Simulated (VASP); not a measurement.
# Sr2AlO (C2/m) in VASP: further runs

Runs on Sr2AlO. Level: PBE. Tasks: single point.

All numbers are computed with VASP 6.6.1; they aren't measurements. Logs are shortened: lines on timing, memory, paths and dates and some standing lists are left out, and cuts for length are marked.

## (1) The cell of the first run

Symmetry: C2/m, No. 12, monoclinic system. Conventional cell: a = 6.618 Å, b = 3.861 Å, c = 16.147 Å, α = 90.00°, β = 90.28°, γ = 90.00°. Within 3.4 Å of Sr (site symmetry m) lie 3 O at 2.56 to 2.57 Å. Within 4.1 Å of Sr (site symmetry m) lie 3 O at 2.73 to 2.79 Å and 4 Al at 3.30 to 4.01 Å and 9 Sr at 3.68 to 3.86 Å. Al (site symmetry m) has 3 Al at 2.71 to 2.72 Å and 3 Sr at 3.30 to 3.31 Å within 3.6 Å. Within 3.4 Å of O (site symmetry m) lie 6 Sr at 2.56 to 2.79 Å.

## (2) Single point, PBE, collinear spin, ferromagnetic start

Contents of INCAR:

```
PREC     = Accurate       # precision mode
ENCUT    = 600            # plane-wave cutoff, eV
EDIFF    = 1E-6           # SCF threshold, eV
ISMEAR   = 0              # smearing method
SIGMA    = 0.1            # smearing width, eV
LREAL    = F              # projectors in reciprocal space
LASPH    = T              # aspherical terms in the spheres
NELM     = 200            # most SCF steps
ALGO     = Normal         # electronic algorithm
ISIF     = 2              # what is computed and relaxed
LWAVE    = F              # write WAVECAR
LCHARG   = F              # write CHGCAR
ISPIN    = 2              # spin polarisation
MAGMOM   = 0 0 0 0 0 0 1 1 # initial moments
LORBIT   = 11             # projections on sites
GGA      = PE             # functional
NBANDS   = 43             # bands
GGA_COMPAT= F
```

Contents of KPOINTS:

```
regular mesh
0
Gamma
  6 6 1
```

Contents of POSCAR:

```
Sr2AlO
1.0
    3.3091987437     -1.9305510429      0.0000000000
    3.3091987437      1.9305510429      0.0000000000
   -0.0783885193      0.0000000000     16.1470808540
Sr Al O
4 2 2
Direct
    0.3345383162      0.3345383162      0.3825943728
    0.6654616838      0.6654616838      0.6174056272
    0.3288029198      0.3288029198      0.7998770280
    0.6711970802      0.6711970802      0.2001229720
    0.6673743759      0.6673743759      0.9515537544
    0.3326256241      0.3326256241      0.0484462456
    0.9998984518      0.9998984518      0.3028204120
    0.0001015482      0.0001015482      0.6971795880
```

Potentials or basis: VASP PAW PBE potentials, release 64 (Sr_sv, Al, O).

Run with:

```console
> cat potpaw_PBE.64/Sr_sv/POTCAR potpaw_PBE.64/Al/POTCAR potpaw_PBE.64/O/POTCAR > POTCAR
> mpirun -np 1 vasp_std > vasp.out
```

OUTCAR:

```text
PREC = Accurate
   ENCUT = 600
   EDIFF = 1E-6
   ISMEAR = 0
   LREAL = F
   LASPH = T
   NELM = 200
   ISIF = 2
   ISPIN = 2
   LORBIT = 11
   GGA = PE

 ion  position               nearest neighbor table
   1  0.335  0.335  0.383-   7 2.56   7 2.57   7 2.57   4 3.68   4 3.68   4 3.70   2 4.37   2 4.40
                             2 4.40
   2  0.665  0.665  0.617-   8 2.56   8 2.57   8 2.57   3 3.68   3 3.68   3 3.70   1 4.37   1 4.40
                             1 4.40
   3  0.329  0.329  0.800-   8 2.73   8 2.79   8 2.79   5 3.30   5 3.30   5 3.31   2 3.68   2 3.68
                             2 3.70   6 4.01
   4  0.671  0.671  0.200-   7 2.73   7 2.79   7 2.79   6 3.30   6 3.30   6 3.31   1 3.68   1 3.68
                             1 3.70   5 4.01
   5  0.667  0.667  0.952-   6 2.71   6 2.71   6 2.72   3 3.30   3 3.30   3 3.31   4 4.01
   6  0.333  0.333  0.048-   5 2.71   5 2.71   5 2.72   4 3.30   4 3.30   4 3.31   3 4.01
   7  1.000  1.000  0.303-   1 2.56   1 2.57   1 2.57   4 2.73   4 2.79   4 2.79
   8  0.000  0.000  0.697-   2 2.56   2 2.57   2 2.57   3 2.73   3 2.79   3 2.79

  LATTYP: Found a base centered monoclinic cell.
 ALAT       =     6.6183974874
 B/A-ratio  =     0.5833892711
 C/A-ratio  =     2.4397554179
 COS(beta)  =    -0.0048545986

  Lattice vectors:

 A1 = (   3.3091987437,  -1.9305510429,   0.0000000000)
 A2 = (   3.3091987437,   1.9305510429,   0.0000000000)
 A3 = (  -0.0783885193,   0.0000000000,  16.1470808540)

Analysis of symmetry for initial positions (statically):
=====================================================================
 Subroutine PRICEL returns:
 Original cell was already a primitive cell.

 Routine SETGRP: Setting up the symmetry group for a
 base centered monoclinic supercell.

 Subroutine GETGRP returns: Found  4 space group operations
 (whereof  4 operations were pure point group operations)
 out of a pool of  4 trial point group operations.

The static configuration has the point symmetry C_2h.

Analysis of symmetry for dynamics (positions and initial velocities):
=====================================================================
 Subroutine PRICEL returns:
 Original cell was already a primitive cell.

 Routine SETGRP: Setting up the symmetry group for a
 base centered monoclinic supercell.

 Subroutine GETGRP returns: Found  4 space group operations
 (whereof  4 operations were pure point group operations)
 out of a pool of  4 trial point group operations.

The dynamic configuration has the point symmetry C_2h.

Analysis of structural, dynamic, and magnetic symmetry:
=====================================================================
 Subroutine PRICEL returns:
 Original cell was already a primitive cell.

 Routine SETGRP: Setting up the symmetry group for a
 base centered monoclinic supercell.

 Subroutine GETGRP returns: Found  4 space group operations
 (whereof  4 operations were pure point group operations)
 out of a pool of  4 trial point group operations.

The overall configuration has the point symmetry C_2h.

 Subroutine INISYM returns: Found  4 space group operations
 (whereof  4 operations are pure point group operations),
 and found     1 'primitive' translations

----------------------------------------------------------------------------------------

                                     Primitive cell

  volume of cell :     206.3137

  direct lattice vectors                    reciprocal lattice vectors
     3.309198744 -1.930551043  0.000000000     0.151093977 -0.258993411  0.000733509
     3.309198744  1.930551043  0.000000000     0.151093977  0.258993411  0.000733509
    -0.078388519  0.000000000 16.147080854     0.000000000  0.000000000  0.061930699

  length of vectors
     3.831164791  3.831164791 16.147271128     0.299845819  0.299845819  0.061930699

  position of ions in fractional coordinates (direct lattice)
     0.334538316  0.334538316  0.382594373
     0.665461684  0.665461684  0.617405627
     0.328802920  0.328802920  0.799877028
     0.671197080  0.671197080  0.200122972
     0.667374376  0.667374376  0.951553754
     0.332625624  0.332625624  0.048446246
     0.999898452  0.999898452  0.302820412
[... 58 lines left out ...]
   dimension x,y,z NGXF=    64 NGYF=   64 NGZF=  280
   ions per type =               4   2   2
   NGX,Y,Z   is equivalent  to a cutoff of  13.89, 13.89, 14.41 a.u.
   NGXF,Y,Z  is equivalent  to a cutoff of  27.77, 27.77, 28.83 a.u.
 SYSTEM =  unknown system
   PREC   = accura    normal or accurate (medium, high low for compatibility)
   ISTART =      0    job   : 0-new  1-cont  2-samecut
   ICHARG =      2    charge: 1-file 2-atom 10-const
   ISPIN  =      2    spin polarized calculation?
   LNONCOLLINEAR =      F non collinear calculations
   LSORBIT =      F    spin-orbit coupling
   LASPH  =      T    aspherical Exc in radial PAW
   ENCUT  =  600.0 eV  44.10 Ry    6.64 a.u.   7.65  7.65 32.25*2*pi/ulx,y,z
   NELM   =    200;   NELMIN=  2; NELMDL= -5     # of ELM steps
   EDIFF  = 0.1E-05   stopping-criterion for ELM
   LREAL  =      F    real-space projection
   EDIFFG = 0.1E-04   stopping-criterion for IOM
   NSW    =      0    number of steps for IOM
   IBRION =     -1    ionic relax: 0-MD 1-quasi-New 2-CG
   NFREE  =      0    steps in history (QN), initial steepest desc. (CG)
   ISIF   =      2    stress and relaxation
   ISYM   =      2    0-nonsym 1-usesym 2-fastsym
   POTIM  = 0.5000    time-step for ionic-motion
   TEBEG  =    0.0;   TEEND  =   0.0 temperature during run
   PSTRESS=    0.0 pullay stress
   NELECT =      58.0000    total number of electrons
   NUPDOWN=      -1.0000    fix difference up-down
   EMIN   =  10.00;   EMAX   =-10.00  energy-range for DOS
   EFERMI =   0.00;   METHOD = LEGACY
   ISMEAR =     0;   SIGMA  =   0.10  broadening in eV -4-tet -1-fermi 0-gaus
   EFERMI_NEDOS =   21; number of points for ismear=-14 and -15
   IALGO  =     38    algorithm
   IMIX   =      4    mixing-type and parameters
     AMIX     =   0.40;   BMIX     =  1.00
     AMIX_MAG =   1.60;   BMIX_MAG =  1.00
  volume/ion in A,a.u.               =      25.79       174.03
  Fermi-wavevector in a.u.,A,eV,Ry     =   1.072444  2.026626 15.648563  1.150137
  Thomas-Fermi vector in A             =   2.208215
   LORBIT       =     11    0 simple, 1 ext, 2 COOP (PROOUT), +10 PAW based schemes
   GGA     = PE    functional components
   LHFCALC =     F    Hartree Fock is set to
   AEXX    =    0.0000 exact exchange contribution
   IVDW    =     0    specifies the selected vdW correction
   LEPSILON=     F    determine dielectric tensor
   LRPA    =     F    only Hartree local field effects (RPA)
 spin polarized calculation
 Gauss-broadening in eV      SIGMA  =   0.10
  energy-cutoff  :      600.00
  volume of cell :      206.31
 maximum number of plane-waves:      6925
 NGX is ok and might be reduce to    32
   NGX = 15   NGY = 15   NGZ = 65

 number of electron      57.9999996 magnetization       0.0977789

 Free energy of the ion-electron system (eV)
  ---------------------------------------------------
  ext. energy  EPLUGINS =         0.00000000
  ---------------------------------------------------
  free energy    TOTEN  =       -33.71406443 eV

  energy without entropy =      -33.70173098  energy(sigma->0) =      -33.70789771

 E-fermi :   3.4976     XC(G=0):  -8.8221

 val. band max:        3.4788973076   @ k =   0.5000   0.3333   0.0000
 cond. band min:       3.5390595102   @ k =   0.0000   0.0000   0.0000
 fundamental gap:      0.0601622026
 Fermi energy:         3.4975931155

 spin component 1

 k-point     1 :       0.0000    0.0000    0.0000
  band No.  band energies     occupation
      1     -32.6220      1.00000
      2     -32.6171      1.00000
      3     -32.1718      1.00000
      4     -32.1718      1.00000
      5     -15.6511      1.00000
      6     -15.6242      1.00000
[... 561 lines left out ...]
     40       7.5536      0.00000
     41       7.5677      0.00000
 Fermi energy:         3.4975931155

 spin component 2

 k-point     1 :       0.0000    0.0000    0.0000
  band No.  band energies     occupation
      1     -32.6164      1.00000
      2     -32.6115      1.00000
      3     -32.1717      1.00000
      4     -32.1717      1.00000
      5     -15.6472      1.00000
      6     -15.6208      1.00000
[... 561 lines left out ...]
     40       7.5748      0.00000
     41       7.5957      0.00000
 [bands above 41 left out]

------------------------ aborting loop because EDIFF is reached ----------------------------------------

  FORCE on cell =-STRESS in cart. coord.  units (eV):
  Direction    XX          YY          ZZ          XY          YZ          ZX
  --------------------------------------------------------------------------------------
  -------------------------------------------------------------------------------------
  Total        0.1956606      0.0754794      0.1165516      0.0000000      0.0000000      0.0454384
  in kB        1.5194477      0.5861532      0.9051088      0.0000000      0.0000000      0.3528623
  external PRESSURE =       1.0035699 kB  Pullay stress =       0.0000000 kB

 VOLUME and BASIS-vectors are now :
 -----------------------------------------------------------------------------
  energy-cutoff  :      600.00
  volume of cell :      206.31
      direct lattice vectors                 reciprocal lattice vectors
     3.309198744 -1.930551043  0.000000000     0.151093977 -0.258993411  0.000733509
     3.309198744  1.930551043  0.000000000     0.151093977  0.258993411  0.000733509
    -0.078388519  0.000000000 16.147080854     0.000000000  0.000000000  0.061930699

 POSITION                                       TOTAL-FORCE (eV/Angst)
 -----------------------------------------------------------------------------------
      2.18412      0.00000      6.17778        -0.000084      0.000000      0.017028
      4.35589      0.00000      9.96930         0.000084      0.000000     -0.017028
      2.11345      0.00000     12.91568         0.002939      0.000000      0.065317
      4.42656      0.00000      3.23140        -0.002939      0.000000     -0.065317
      4.34236      0.00000     15.36482        -0.004241      0.000000     -0.030578
      2.19765      0.00000      0.78227         0.004241      0.000000      0.030578
      6.59399      0.00000      4.88967         0.001620      0.000000      0.036054
     -0.05398      0.00000     11.25742        -0.001620      0.000000     -0.036054
 -----------------------------------------------------------------------------------
    total drift:                               -0.000000      0.000000     -0.000000

  FREE ENERGIE OF THE ION-ELECTRON SYSTEM (eV)
  ---------------------------------------------------
  free  energy   TOTEN  =       -33.7140644322 eV

  energy  without entropy=      -33.7017309837  energy(sigma->0) =      -33.70789771

 total charge

# of ion       s       p       d       tot
------------------------------------------
    1        2.032   5.772   0.205   8.009
    2        2.032   5.772   0.205   8.009
    3        2.029   5.778   0.218   8.024
    4        2.029   5.778   0.218   8.024
    5        0.470   0.321   0.000   0.790
    6        0.470   0.321   0.000   0.790
    7        1.552   3.377   0.000   4.929
    8        1.552   3.377   0.000   4.929
--------------------------------------------------
tot         12.165  30.495   0.846  43.506

 magnetization (x)

# of ion       s       p       d       tot
------------------------------------------
    1        0.001   0.003   0.004   0.008
    2        0.001   0.003   0.004   0.008
    3        0.000   0.000   0.000   0.000
    4        0.000   0.000   0.000   0.000
    5        0.000  -0.000   0.000  -0.000
    6        0.000  -0.000   0.000  -0.000
    7        0.000   0.001   0.000   0.001
    8        0.000   0.001   0.000   0.001
--------------------------------------------------
tot          0.002   0.008   0.008   0.018
```

Wall time 25 min (1 thread of Intel Xeon 8259CL, shared host); peak memory 0.61 GiB.

Results:

* Free energy: -33.7141 eV
* Pressure: 0.1 GPa
* Largest force: 0.065 eV/Å
* Net moment: 0.10 μB per cell
* Valence electrons inside the program's atomic spheres: Sr 8.01, 8.02 (each value once); Al 0.79; O 4.93

Forces in eV/Å, atoms in the order of the input:
```
Sr   0.000  0.000  0.017
Sr   0.000  0.000 -0.017
Sr   0.003  0.000  0.065
Sr  -0.003  0.000 -0.065
Al  -0.004  0.000 -0.031
Al   0.004  0.000  0.031
O    0.002  0.000  0.036
O   -0.002  0.000 -0.036
```

Stress tensor (GPa, compression positive):
```
0.15 0.00 0.04
0.00 0.06 0.00
0.04 0.00 0.09
```

Caveat: the k points lie up to 0.39 Å⁻¹ apart.

## (3) Single point, PBE, collinear spin, ferromagnetic start

Contents of INCAR:

```
SYSTEM = Sr2AlO
PREC     = Accurate       ! precision mode
ENCUT    = 600            ! plane-wave cutoff, eV
EDIFF    = 1E-6           ! SCF threshold, eV
ISMEAR   = 0              ! smearing method
SIGMA    = 0.1            ! smearing width, eV
LREAL    = .FALSE.        ! projectors in reciprocal space
LASPH    = .TRUE.         ! aspherical terms in the spheres
NELM     = 200            ! most SCF steps
ALGO     = Normal         ! electronic algorithm
ISIF     = 2              ! what is computed and relaxed
LWAVE    = .FALSE.        ! write WAVECAR
LCHARG   = .FALSE.        ! write CHGCAR
ISPIN    = 2              ! spin polarisation
MAGMOM   = 0 0 0 0 0 0 1 1 ! initial moments
LORBIT   = 11             ! projections on sites
GGA      = PE             ! functional
NBANDS   = 43             ! bands
GGA_COMPAT= .FALSE.
```

Contents of KPOINTS:

```
regular mesh
0
G
  6 6 1
  0 0 0
```

POSCAR is that of step 2.

Potentials or basis: VASP PAW PBE potentials, release 64 (Sr_sv, Al, O).

Run with:

```console
> cat potpaw_PBE.64/Sr_sv/POTCAR potpaw_PBE.64/Al/POTCAR potpaw_PBE.64/O/POTCAR > POTCAR
> mpirun -np 1 vasp_std > vasp.out
```

Wall time 19 min (1 thread of Intel Xeon 8259CL, shared host); peak memory 0.6 GiB.

Results (log left out):

* Free energy: -33.7141 eV
* Pressure: 0.1 GPa
* Largest force: 0.065 eV/Å
* Net moment: 0.10 μB per cell
* Valence electrons inside the program's atomic spheres: Sr 8.01, 8.02 (each value once); Al 0.79; O 4.93

Forces on the atoms (eV/Å):
```
Sr   0.000  0.000  0.017
Sr   0.000  0.000 -0.017
Sr   0.003  0.000  0.065
Sr  -0.003  0.000 -0.065
Al  -0.004  0.000 -0.031
Al   0.004  0.000  0.031
O    0.002  0.000  0.036
O   -0.002  0.000 -0.036
```

Stress tensor (GPa, compression positive):
```
0.15 0.00 0.04
0.00 0.06 0.00
0.04 0.00 0.09
```

Levels at points of the mesh, in eV from the Fermi level:
Spin up:
| k point | band 27 | band 28 | band 29 | band 30 | band 31 | band 32 |
| --- | --- | --- | --- | --- | --- | --- |
| (0.00, 0.00, 0.00) | -2.31 | -0.77 | 0.04 | 1.21 | 2.18 | 2.82 |
| (0.50, 0.00, 0.00) | -1.27 | -0.66 | 0.19 | 0.22 | 0.37 | 0.46 |
| (0.50, 0.50, 0.00) | -1.26 | -0.62 | 0.22 | 0.24 | 0.34 | 0.46 |
Spin down:
```tsv
k point	band 27	band 28	band 29	band 30	band 31	band 32
(0.00, 0.00, 0.00)	-2.23	-0.75	0.07	1.23	2.20	2.83
(0.50, 0.00, 0.00)	-1.27	-0.66	0.26	0.27	0.42	0.49
(0.50, 0.50, 0.00)	-1.26	-0.62	0.24	0.31	0.40	0.49
```

Caveat: the k points lie up to 0.39 Å⁻¹ apart.
